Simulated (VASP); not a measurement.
# Ga3H: single point with PBE

The system is Ga3H.

```
Ga H
1.0
     0.00000    3.04163    3.04163
     3.04163    0.00000    3.04163
     3.04163    3.04163    0.00000
Ga H
3 1
Direct
  0.00000 0.00000 0.00000
  0.25000 0.25000 0.25000
  0.75000 0.75000 0.75000
  0.50000 0.50000 0.50000
```

The cell was generated, and may not be a known phase.

```
Program                : VASP 6.6.1
Task                   : single point
Functional             : PBE
Potentials or basis    : VASP PAW PBE potentials, release 64 (Ga_d, H)
Cutoff                 : 520 eV
k mesh                 : 6 × 6 × 6
Occupations            : gaussian, width 0.1 eV
Spin                   : no spin polarisation
Dipole correction      : no
Further INCAR settings : ALGO = Normal; EDIFF = 1e-07; NBANDS = 28
```

```yaml
Pressure: 6.5 GPa
Band_gap_on_the_k_mesh: zero (bands 20 and 21 overlap by 3.49 eV)
```

Levels at points of the mesh, in eV from the Fermi level:
```tsv
k point	band 16	band 17	band 18	band 19	band 20	band 21	band 22	band 23	band 24	band 25
(0.00, 0.00, 0.00)	-11.65	-0.64	-0.34	0.78	0.78	0.78	1.38	1.38	1.38	3.80
(0.50, 0.00, 0.00)	-8.86	-8.09	-0.95	-0.88	-0.69	-0.69	1.41	1.41	5.54	8.43
(0.50, 0.50, 0.00)	-7.57	-7.48	-3.63	-3.10	-3.10	-2.71	6.61	7.69	7.69	9.38
```

Wall time 45 s on 1 thread of Intel Xeon 8259CL (shared host), peak memory 0.18 GiB.

Caveat: the cell stands under pressure.
